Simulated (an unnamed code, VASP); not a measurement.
**One calculation of AlP, two programs**

File INCAR:

```
SYSTEM = AlP
PREC = Accurate ; ENCUT = 450
EDIFF = 1E-7 ; ISMEAR = -1
SIGMA = 0.02 ; LREAL = .False.
LASPH = .True. ; NELM = 120
ALGO = Normal ; ISIF = 2
LWAVE = .False. ; LCHARG = .False.
GGA = PE ; IBRION = 2
NSW = 80 ; EDIFFG = -0.02
GGA_COMPAT = .False. ; NELMIN = 4
```

File KPOINTS:

```
regular mesh
0
Gamma
  14 14 14
  0 0 0
```

File POSCAR:

```
AlP
1.0
    0.0000000000      2.7631507488      2.7631507488
    2.7631507488      0.0000000000      2.7631507488
    2.7631507488      2.7631507488      0.0000000000
Al P
1 1
Direct
    0.0000000000      0.0000000000      0.0000000000
    0.2500000000      0.2500000000      0.2500000000
```

Input for the unnamed code:

```yaml
crystal:
  lattice:
    - [0.0, 2.7631507488, 2.7631507488]
    - [2.7631507488, 0.0, 2.7631507488]
    - [2.7631507488, 2.7631507488, 0.0]
  atoms:
    - { symbol: Al, position: [0.0, 0.0, 0.0] }
    - { symbol: P, position: [0.25, 0.25, 0.25] }
kpoints:
  mp_grid: { grid: [14, 14, 14] }
scf:
  occupations: { method: fermi_dirac, width: 0.02 }
hamiltonian:
  xc: pbe
  pseudopotentials: { kind: paw, frozen_core: stored }
output:
  forces: true
  stress: true
  populations: true
  efg: { quadrupole_moments_barn: { Al: 0.1466 } }
relax:
  f_tol: 0.02
  max_steps: 60
```

Change from the starting cell: volume scaled by 1.06, ions relaxed.

Alike in both runs: task relaxation of the atoms; functional PBE; k mesh 14 × 14 × 14; occupations fermi-dirac, width 0.02 eV; no spin polarisation.

|  | VASP | unnamed code |
| --- | --- | --- |
| version | VASP 6.6.1 | unnamed code |
| potentials or method | VASP PAW PBE potentials, release 64 (Al, P) | plane-wave PAW, scalar-relativistic |
| plane-wave cutoff (eV) | 450 | 420 |
| valence electrons in the cell | 8 | 8 |

|  | VASP | unnamed code | unnamed code less VASP |
| --- | --- | --- | --- |
| gap on the k mesh at the Fermi level, each at its own relaxed structure (eV) | 1.65 | 1.65 | +0.002 |

The unnamed code's warnings: stress scf threshold loose.

Noted on VASP's run: the relaxation stopped at its first step, so nothing moved.

Run times:

- unnamed code: 16 s of wall time on 1 thread of an Intel Xeon at 2.5 GHz (Skylake/Cascade Lake), started by `dft run input.yaml --threads 1 --pin off --max-ram 3072MiB --backend cpu --events-out ev --progress --plain --runs-dir out`.

Each run was timed once on a shared host, so it is rough. The unnamed code's time covers its whole relaxation. The unnamed code was a development build. These times show the scale of the cost.
